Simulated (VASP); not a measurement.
Crystal: NaAl (CsCl type).

```xyz
2
Lattice="3.6769 0.0000 0.0000 0.0000 3.6769 0.0000 0.0000 0.0000 3.6769" Properties=species:S:1:pos:R:3 pbc="T T T"
Na    0.0000    0.0000    0.0000
Al    1.8385    1.8385    1.8385
```

| Property | Result |
| --- | --- |
| Program | VASP 6.6.1 |
| Task | relaxation of cell and atoms |
| Functional | LDA |
| Potentials or basis | VASP PAW LDA potentials, release 64 (Na_pv, Al) |
| Cutoff | 500 eV |
| k mesh | 11 × 11 × 11 |
| Occupations | fermi-dirac, width 0.05 eV |
| Spin | no spin polarisation |

At the start: pressure -2.9 GPa; volume 24.86 Å³/atom.

Problem. Where does the relaxation end?

Solution. Over 4 steps the energy falls by 31.4 meV/atom and the volume is 21.76 Å³/atom (-12.5 %); space group Pm-3m (No. 221, to 0.1 Å) before and after.

Step by step:
```tsv
step	energy change (eV)	largest force (eV/Å)	pressure (GPa)	volume (Å³)
1	0.0000	0.0000	-2.91	49.71
2	-0.0462	0.0000	-1.68	46.54
3	-0.0625	0.0000	-0.24	43.91
4	-0.0627	0.0000	0.02	43.52
```

Final structure:
```
Na Al
1.0
     3.51736    0.00000    0.00000
     0.00000    3.51736    0.00000
     0.00000    0.00000    3.51736
Na Al
1 1
Direct
  0.00000 0.00000 0.00000
  0.50000 0.50000 0.50000
```

Cost: the LDA cell relaxation behind this (2 atoms in its input) took 65 s of wall time on one MPI rank of Intel Xeon 8259CL. The command was `mpirun -np 1 vasp_std > vasp.out`. The host was shared with other jobs, which can slow a run.
